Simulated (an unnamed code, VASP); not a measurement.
# SiNi2: VASP beside the unnamed code

The input POSCAR:

```
SiNi2
1.0
    3.9469363960      0.0000000000      0.0000000000
   -1.9734681980      3.4181471861      0.0000000000
    0.0000000000      0.0000000000      5.0253474335
Si Ni
2 4
Direct
    0.3333333333      0.6666666667      0.7500000000
    0.6666666667      0.3333333333      0.2500000000
    0.0000000000      0.0000000000      0.0000000000
    0.0000000000      0.0000000000      0.5000000000
    0.3333333333      0.6666666667      0.2500000000
    0.6666666667      0.3333333333      0.7500000000
```

File INCAR.step1:

```
PREC = Accurate
ENCUT = 520
ISMEAR = 0
SIGMA = 0.1
LREAL = F
LASPH = T
NELM = 60
NBANDS = 33
GGA = PE
ALGO = Normal
EDIFF = 1E-4
LWAVE = T
LCHARG = F
```

INCAR.step2

```
PREC = Accurate
ENCUT = 520
EDIFF = 1E-7
ISMEAR = 0
SIGMA = 0.1
LREAL = F
LASPH = T
NELM = 60
ALGO = Normal
ISIF = 2
LWAVE = F
LCHARG = F
METAGGA = R2SCAN
LMIXTAU = T
NBANDS = 33
ISTART = 1
```

File KPOINTS:

```
Automatic mesh
0
Gamma
  12 12 8
```

Input for the unnamed code:

```yaml
crystal:
  lattice:
    - [3.946936396, 0.0, 0.0]
    - [-1.973468198, 3.4181471861, 0.0]
    - [0.0, 0.0, 5.0253474335]
  atoms:
    - { symbol: Si, position: [0.3333333333, 0.6666666667, 0.75] }
    - { symbol: Si, position: [0.6666666667, 0.3333333333, 0.25] }
    - { symbol: Ni, position: [0.0, 0.0, 0.0] }
    - { symbol: Ni, position: [0.0, 0.0, 0.5] }
    - { symbol: Ni, position: [0.3333333333, 0.6666666667, 0.25] }
    - { symbol: Ni, position: [0.6666666667, 0.3333333333, 0.75] }
basis:
  ecutwfc: 500
kpoints:
  mp_grid: { grid: [12, 12, 8] }
hamiltonian:
  xc: r2scan
scf:
  occupations: { method: gaussian, width: 0.1 }
output:
  forces: true
  stress: true
  eigenvalues: true
```

Change from the starting cell: equal strain along all axes, cell held, atoms relaxed: +2.0 %.

Alike in both runs: task single point; functional r2SCAN; k mesh 12 × 12 × 8; occupations gaussian, width 0.1 eV; no spin polarisation.

```csv
,VASP,unnamed code
version,VASP 6.6.1,unnamed code
potentials or method,"VASP PAW PBE potentials, release 64 (Si, Ni)","scalar-relativistic, plane waves, PAW"
plane-wave cutoff (eV),520,500
valence electrons in the cell,48,80
```

|  | VASP | unnamed code | unnamed code less VASP |
| --- | --- | --- | --- |
| gap on the k mesh at the Fermi level (eV) | none | none | - |
| pressure (GPa) | -11.5 | -11.8 | -0.31 |
| traceless stress, the component that is largest in VASP (GPa) | 1.31 | 1.36 | +0.055 |

VASP's potentials were made for PBE, not for r2SCAN. A gap of «none» marks a metal or a gap that the smearing closes. With one functional, cell and mesh, what is left measures potentials, basis and numerics. VASP's potentials hold 48 valence electrons a cell and the unnamed code's 80, so a difference there can come from the potentials and not from the codes.

Time and hardware:

- unnamed code: 57 s of wall time on 1 thread of an Arm Neoverse V2, started by `dft run input.yaml --threads 1 --pin off --max-ram 2560MiB --backend cpu --events-out ev --progress --plain --runs-dir out`.

Each run was timed once on a shared host, so it is rough. A run may also have computed things that aren't shown. The unnamed code was a development build.
